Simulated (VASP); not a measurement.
# SnC2 (I4/mmm) in VASP: a series of runs, part 2 of 2

VASP 6.6.1. Earlier steps stand in the parts before.

## (4) Relaxation of cell and atoms, PBE

This run uses another cell than the first one, of 18.21 Å³/atom.

File INCAR:

```
ALGO = Normal
EDIFF = 1E-6
EDIFFG = -0.001
ENCUT = 600
GGA = PE
IBRION = 2
ISIF = 3
ISMEAR = 0
LASPH = T
LCHARG = F
LREAL = F
LWAVE = F
NELM = 60
NSW = 80
PREC = Accurate
SIGMA = 0.01
```

File KPOINTS:

```
k-points
0
Gamma
  10 10 10
```

File POSCAR:

```
SnC2
1.0
   -2.0349669162      2.0349669162      3.2982960573
    2.0349669162     -2.0349669162      3.2982960573
    2.0349669162      2.0349669162     -3.2982960573
Sn C
1 2
Direct
    0.0000000000      0.0000000000      0.0000000000
    0.5962663686      0.5962663686      0.0000000000
    0.4037336314      0.4037336314      0.0000000000
```

Potentials or basis: VASP PAW PBE potentials, release 64 (Sn_d, C).

On the command line:

```sh
cat potpaw_PBE.64/Sn_d/POTCAR potpaw_PBE.64/C/POTCAR > POTCAR
mpirun -np 1 vasp_std > vasp.out
```

OUTCAR:

```text
EDIFF = 1E-6
   EDIFFG = -0.001
   ENCUT = 600
   GGA = PE
   IBRION = 2
   ISIF = 3
   ISMEAR = 0
   LASPH = T
   LREAL = F
   NELM = 60
   NSW = 80
   PREC = Accurate

 ion  position               nearest neighbor table
   1  0.000  0.000  0.000-   2 2.66   3 2.66
   2  0.596  0.596  0.000-   3 1.27   1 2.66
   3  0.404  0.404  0.000-   2 1.27   1 2.66

  LATTYP: Found a body centered tetragonal cell.
 ALAT       =     4.0699338324
 C/A-ratio  =     1.6208106535

  Lattice vectors:

 A1 = (  -2.0349669162,   2.0349669162,   3.2982960573)
 A2 = (   2.0349669162,  -2.0349669162,   3.2982960573)
 A3 = (   2.0349669162,   2.0349669162,  -3.2982960573)

Analysis of symmetry for initial positions (statically):
=====================================================================
 Subroutine PRICEL returns:
 Original cell was already a primitive cell.

 Routine SETGRP: Setting up the symmetry group for a
 body centered tetragonal supercell.

 Subroutine GETGRP returns: Found 16 space group operations
 (whereof 16 operations were pure point group operations)
 out of a pool of 16 trial point group operations.

The static configuration has the point symmetry D_4h.

Analysis of symmetry for dynamics (positions and initial velocities):
[... 350 lines left out ...]

 Free energy of the ion-electron system (eV)
  ---------------------------------------------------
  ext. energy  EPLUGINS =         0.00000000
  ---------------------------------------------------
  free energy    TOTEN  =       -18.19952687 eV

  energy without entropy =      -18.19952687  energy(sigma->0) =      -18.19952687

 E-fermi :   4.7497     XC(G=0):  -9.5073

 val. band max:        4.7045328496   @ k =  -0.1000   0.1000   0.1000
 cond. band min:       5.6441814826   @ k =   0.5000   0.0000   0.0000
 fundamental gap:      0.9396486330
 Fermi energy:         4.7496683488

 k-point     1 :       0.0000    0.0000    0.0000
  band No.  band energies     occupation
      1     -16.8879      2.00000
      2     -16.8597      2.00000
      3     -16.8154      2.00000
      4     -16.8154      2.00000
      5     -16.7893      2.00000
      6     -10.0416      2.00000
      7      -2.5502      2.00000
      8       0.1513      2.00000
      9       1.5482      2.00000
     10       1.5482      2.00000
     11       4.4758      2.00000
     12       7.5490      0.00000
     13       7.5490      0.00000
     14       7.7243      0.00000
[... 401 lines left out ...]
      2     -16.8653      2.00000
      3     -16.8172      2.00000
      4     -16.8087      2.00000
      5     -16.7820      2.00000
      6      -9.4754      2.00000
      7      -2.7141      2.00000
      8      -0.4039      2.00000
      9       0.0487      2.00000
     10       1.2273      2.00000
     11       3.0495      2.00000
     12       6.6634      0.00000
     13       7.6493      0.00000
     14       7.9820      0.00000
     15       9.5645      0.00000

 [... further k-points ...]

------------------------ aborting loop because EDIFF is reached ----------------------------------------

  FORCE on cell =-STRESS in cart. coord.  units (eV):
  Direction    XX          YY          ZZ          XY          YZ          ZX
  --------------------------------------------------------------------------------------
  -------------------------------------------------------------------------------------
  Total       -0.0003938     -0.0003938     -0.0010171      0.0000000      0.0000000      0.0000000
  in kB       -0.0115630     -0.0115630     -0.0298649      0.0000000      0.0000000      0.0000000
  external PRESSURE =      -0.0176636 kB  Pullay stress =       0.0000000 kB
[... 18 lines left out ...]
  FREE ENERGIE OF THE ION-ELECTRON SYSTEM (eV)
  ---------------------------------------------------
  free  energy   TOTEN  =       -18.1995268670 eV

  energy  without entropy=      -18.1995268670  energy(sigma->0) =      -18.19952687

 reached required accuracy - stopping structural energy minimisation
```

CONTCAR:

```text
SnC2
   1.00000000000000
    -2.0340129152394959    2.0340129152394959    3.2972947896150555
     2.0340129152394959   -2.0340129152394959    3.2972947896150555
     2.0340129152394959    2.0340129152394959   -3.2972947896150555
  Sn              C
     1     2
Direct
     0.0000000000000000    0.0000000000000000    0.0000000000000000
     0.5963987708568490    0.5963987708568490    0.0000000000000000
     0.4036012291431508    0.4036012291431508    0.0000000000000000

  0.00000000E+00  0.00000000E+00  0.00000000E+00
  0.00000000E+00  0.00000000E+00  0.00000000E+00
  0.00000000E+00  0.00000000E+00  0.00000000E+00
```

Run time: 4.7 min. Hardware: 1 thread of Intel Xeon Platinum 8488C (Sapphire Rapids), shared host; peak memory 0.29 GiB.

What came out:

| Quantity | Value |
| --- | --- |
| Free energy | -18.1995 eV |
| Relaxed volume | 18.19 Å³/atom |
| Relaxed cell | a = 4.376 Å, b = 4.376 Å, c = 4.376 Å, α = 124.60°, β = 124.60°, γ = 82.20° |
| Space group after relaxing (to 0.1 Å) | I4/mmm (No. 139) |
| Energy gained by relaxing | 0.0 meV/atom |
| Ionic steps | 24 |
| Pressure after relaxing | 0.0 GPa |
| Band gap on the k mesh | 0.94 eV (least direct gap 1.69 eV) |

Final structure:
```
Sn C
1.0
    -2.03401    2.03401    3.29729
     2.03401   -2.03401    3.29729
     2.03401    2.03401   -3.29729
Sn C
1 2
Cartesian
  0.0000 0.0000 0.0000
  0.0000 0.0000 3.9330
  0.0000 0.0000 2.6616
```

Caveat: spin-orbit coupling is left out, which moves the levels of the heavy elements. A k mesh can miss the band edges.

## (5) Relaxation of cell and atoms, PBE, target pressure 5 GPa, at which the enthalpy is minimised

This run uses another cell than the first one, of 18.21 Å³/atom.

File INCAR:

```
PREC = Accurate
ENCUT = 600
EDIFF = 1E-7
ISMEAR = 0
SIGMA = 0.01
LREAL = False
LASPH = True
NELM = 60
ALGO = Normal
ISIF = 3
LWAVE = False
LCHARG = False
GGA = PE
IBRION = 2
NSW = 80
EDIFFG = -0.001
PSTRESS = 50.0
```

File KPOINTS:

```
Automatic mesh
0
Gamma
  10 10 10
```

File POSCAR:

```
SnC2
1.0
   -2.0350734218      2.0350734218      3.2980090494
    2.0350734218     -2.0350734218      3.2980090494
    2.0350734218      2.0350734218     -3.2980090494
Sn C
1 2
Direct
    0.0000000000      0.0000000000      0.0000000000
    0.5962717217      0.5962717217      0.0000000000
    0.4037282783      0.4037282783      0.0000000000
```

On the command line:

```sh
cat potpaw_PBE.64/Sn_d/POTCAR potpaw_PBE.64/C/POTCAR > POTCAR
mpirun -np 1 vasp_std > vasp.out
```

Run time: 8 min. Hardware: 1 thread of Intel Xeon Platinum 8488C (Sapphire Rapids), shared host; peak memory 0.3 GiB.

Results (log left out):

* Free energy: -18.1376 eV
* Relaxed volume: 16.76 Å³/atom
* Relaxed cell: a = 4.273 Å, b = 4.273 Å, c = 4.273 Å, α = 125.11°, β = 125.11°, γ = 81.36°
* Space group after relaxing (to 0.1 Å): I4/mmm (No. 139)
* Energy change on relaxing (the run minimises the enthalpy): +20.6 meV/atom
* Ionic steps: 22
* Pressure after relaxing: 5.0 GPa
* Band gap on the k mesh: 0.47 eV (least direct gap 1.26 eV)

The path:
| step | energy change (eV) | largest force (eV/Å) | pressure (GPa) | volume (Å³) |
| --- | --- | --- | --- | --- |
| 1 | 0.0000 | 0.1049 | 0.04 | 54.64 |
| 2 | 0.0813 | 1.5753 | 7.15 | 50.29 |
| 3 | 0.0524 | 1.2802 | 5.63 | 51.11 |
| 4 | 0.0936 | 1.0843 | 4.85 | 49.64 |
| 5 | 0.0630 | 0.0556 | 5.14 | 50.31 |
| 6 | 0.0611 | 0.0594 | 5.02 | 50.35 |
| 7 | 0.0567 | 0.0709 | 4.69 | 50.46 |
| 8 | 0.0589 | 0.1796 | 5.06 | 50.40 |
| 9 | 0.0574 | 0.0252 | 4.84 | 50.44 |
| 10 | 0.0589 | 0.0147 | 4.90 | 50.39 |
| 11 | 0.0601 | 0.0063 | 4.94 | 50.35 |
| 12 | 0.0624 | 0.0110 | 5.01 | 50.28 |
| 13 | 0.0615 | 0.0044 | 4.98 | 50.30 |
| 14 | 0.0616 | 0.0050 | 4.99 | 50.30 |
| 15 | 0.0619 | 0.0187 | 5.03 | 50.29 |
| 16 | 0.0617 | 0.0043 | 5.00 | 50.30 |
| 17 | 0.0617 | 0.0030 | 5.00 | 50.30 |
| 18 | 0.0617 | 0.0014 | 5.00 | 50.30 |
| 19 | 0.0617 | 0.0023 | 4.99 | 50.30 |
| 20 | 0.0617 | 0.0032 | 5.00 | 50.30 |
| 21 | 0.0617 | 0.0014 | 5.00 | 50.30 |
| 22 | 0.0618 | 0.0001 | 5.01 | 50.29 |

Final structure:
```
Sn C
1.0
    -1.96970    1.96970    3.24081
     1.96970   -1.96970    3.24081
     1.96970    1.96970   -3.24081
Sn C
1 2
Direct
  0.00000 0.00000 0.00000
  0.59785 0.59785 0.00000
  0.40215 0.40215 0.00000
```

Levels at points of the mesh, in eV from the valence-band top:
| k point | band 7 | band 8 | band 9 | band 10 | band 11 | band 12 | band 13 | band 14 | band 15 |
| --- | --- | --- | --- | --- | --- | --- | --- | --- | --- |
| (0.00, 0.00, 0.00) | -7.63 | -4.93 | -3.67 | -3.67 | -0.31 | 2.37 | 2.37 | 2.83 | 4.80 |
| (0.50, 0.00, 0.00) | -8.77 | -4.67 | -4.50 | -3.49 | -0.68 | 0.77 | 1.86 | 2.28 | 4.73 |
| (0.50, 0.50, 0.00) | -6.64 | -6.27 | -6.15 | -4.88 | -1.10 | 0.47 | 4.19 | 4.24 | 4.40 |
| (0.50, 0.50, 0.50) | -7.96 | -6.08 | -4.63 | -4.63 | -1.78 | 4.23 | 4.81 | 4.81 | 5.06 |

Caveat: the cell is relaxed towards a set pressure, so the run minimises the enthalpy, not the energy; spin-orbit coupling is left out, which moves the levels of the heavy elements. A k mesh can miss the band edges.

## (6) Single point, PBE

This run uses another cell than the first one, of 18.21 Å³/atom.

File INCAR:

```
SYSTEM = SnC2
PREC = Accurate ; ENCUT = 910
EDIFF = 1E-6 ; ISMEAR = 0
SIGMA = 0.02 ; LREAL = .False.
LASPH = .True. ; NELM = 120
ALGO = Normal ; ISIF = 2
LWAVE = .False. ; LCHARG = .False.
GGA = PE ; NBANDS = 18
GGA_COMPAT = .False.
```

File KPOINTS:

```
Automatic mesh
0
Gamma
  10 10 10
  0 0 0
```

File POSCAR:

```
SnC2
1.0
   -2.0349669140      2.0349669140      3.2982960436
    2.0349669140     -2.0349669140      3.2982960436
    2.0349669140      2.0349669140     -3.2982960436
Sn C
1 2
Direct
    0.0000000000      0.0000000000      0.0000000000
    0.5962663696      0.5962663696      0.0000000000
    0.4037336304      0.4037336304      0.0000000000
```

Potentials or basis: VASP PAW PBE potentials, release 64 (Sn_d, C_h).

On the command line:

```sh
cat potpaw_PBE.64/Sn_d/POTCAR potpaw_PBE.64/C_h/POTCAR > POTCAR
mpirun -np 1 vasp_std > vasp.out
```

Run time: 3.1 min. Hardware: 1 thread of AMD EPYC 9R45 (Zen 5), shared host; peak memory 0.43 GiB.

The run converged. Its results:

```yaml
Free_energy: -18.2301 eV
Pressure: -0.1 GPa
Largest_force: 0.019 eV/Å
Band_gap_on_the_k_mesh: 0.95 eV (least direct gap 1.70 eV)
```

Forces on the atoms (eV/Å):
```
Sn   0.000  0.000  0.000
C    0.000  0.000 -0.019
C    0.000  0.000  0.019
```

Levels at points of the mesh, in eV from the valence-band top:
```tsv
k point	band 7	band 8	band 9	band 10	band 11	band 12	band 13	band 14	band 15	band 16
(0.00, 0.00, 0.00)	-7.25	-4.54	-3.15	-3.15	-0.23	2.86	2.86	3.03	4.49	4.49
(0.50, 0.00, 0.00)	-8.13	-4.21	-3.91	-3.01	-0.78	0.95	2.03	2.69	4.96	7.36
(0.50, 0.50, 0.00)	-6.34	-5.61	-5.49	-4.20	-0.90	1.11	3.96	4.16	4.18	4.97
(0.50, 0.50, 0.50)	-7.18	-5.94	-4.03	-4.03	-1.44	4.55	4.76	4.87	4.87	5.16
```

Caveat: the cutoff is under 1.25 times the usual one of these potentials, so pressure, stress and relaxed cells hold a basis-set (Pulay) error; spin-orbit coupling is left out, which moves the levels of the heavy elements. A k mesh can miss the band edges.

## (7) The runs side by side

```tsv
task	potentials or basis	cell	cutoff (eV)	smearing	gap on the mesh (eV)	pressure (GPa)	largest force (eV/Å)
single point	VASP PAW PBE potentials, release 64 (Sn_d, C)	a = 4.275 Å, angles 125.1, 125.1, 81.4°, 3 atoms	520	gaussian 0.01 eV	0.49	5.1	0.11
single point	VASP PAW PBE potentials, release 64 (Sn_d, C)	a = 4.377 Å, angles 124.6, 124.6, 82.2°, 3 atoms	520	gaussian 0.01 eV	0.94	0.1	0.11
relaxation of cell and atoms	VASP PAW PBE potentials, release 64 (Sn_d, C)	relaxed from a = 4.377 Å, angles 124.6, 124.6, 82.2°, 3 atoms	600	gaussian 0.01 eV	0.94	0.0	-
relaxation of cell and atoms	VASP PAW PBE potentials, release 64 (Sn_d, C)	relaxed to 5 GPa from a = 4.377 Å, angles 124.6, 124.6, 82.2°, 3 atoms	600	gaussian 0.01 eV	0.47	5.0	-
single point	VASP PAW PBE potentials, release 64 (Sn_d, C_h)	a = 4.377 Å, angles 124.6, 124.6, 82.2°, 3 atoms	910	gaussian 0.02 eV	0.95	-0.1	0.02
```

Alike in all rows: level PBE; no spin polarisation; k mesh 10 × 10 × 10.

Caveats: spin-orbit coupling is left out, which moves the levels of the heavy elements; the cell stands under pressure (at least some runs); the cell is relaxed towards a set pressure, so the run minimises the enthalpy, not the energy (at least some runs); the cutoff is under 1.25 times the usual one of these potentials, so pressure, stress and relaxed cells hold a basis-set (Pulay) error (at least some runs).

Absolute energies hang on the potentials; compare differences alone.
